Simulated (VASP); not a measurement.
Wanted: the native input for a VASP 6.6.1 run.

| Property | Result |
| --- | --- |
| Task | single point |
| Functional | PBE |
| Potentials or basis | VASP PAW PBE potentials, release 64 (W_sv, S) |
| Cutoff | 520 eV |
| k mesh | 12 × 12 × 2 |
| Occupations | gaussian, width 0.02 eV |
| Spin | no spin polarisation |
| Dipole correction | no |
| Further INCAR settings | ALGO = Normal; EDIFF = 1e-06; NBANDS = 35 |

The structure of WS2 lies in POSCAR:

```
WS2
1.0
    3.1240196532      0.0000000000      0.0000000000
   -1.5620098266      2.7054803816      0.0000000000
    0.0000000000      0.0000000000     15.0497414129
W S
2 4
Direct
    0.3333333333      0.6666666667      0.2500000000
    0.6666666667      0.3333333333      0.7500000000
    0.3333333333      0.6666666667      0.6443541580
    0.6666666667      0.3333333333      0.1443541580
    0.3333333333      0.6666666667      0.8556458420
    0.6666666667      0.3333333333      0.3556458420
```

This cell differs from its parent crystal: biaxial strain in the a-b plane: -2.0 %.

One way to write it, as run:

INCAR

```
PREC = Accurate ; ENCUT = 520
EDIFF = 1E-6 ; ISMEAR = 0
SIGMA = 0.02 ; LREAL = False
LASPH = True ; NELM = 60
ALGO = Normal ; ISIF = 2
LWAVE = False ; LCHARG = True
GGA = PE ; LELF = True
LVHAR = True ; NBANDS = 35
```

KPOINTS

```
Automatic mesh
0
Gamma
  12 12 2
```

Potentials or basis: VASP PAW PBE potentials, release 64 (W_sv, S).

Launch:

```sh
$ cat potpaw_PBE.64/W_sv/POTCAR potpaw_PBE.64/S/POTCAR > POTCAR
$ mpirun -np 1 vasp_std > vasp.out
```

Results of the run:

```yaml
Pressure: 3.7 GPa
Largest_force: 0.087 eV/Å
Band_gap_on_the_k_mesh: 1.76 eV (least direct gap 2.08 eV)
```

Caveat: the cell differs from its parent crystal (biaxial strain in the a-b plane: -2.0 %); the cell stands under pressure; spin-orbit coupling is left out, which moves the levels of the heavy elements; this functional lacks dispersion, which binds layers or chains, so the pressure and a relaxed spacing across them are unreliable.

It took 67 s on 1 thread of Intel(R) Xeon(R) 6975P-C (Granite Rapids) (shared host), peak memory 0.31 GiB.
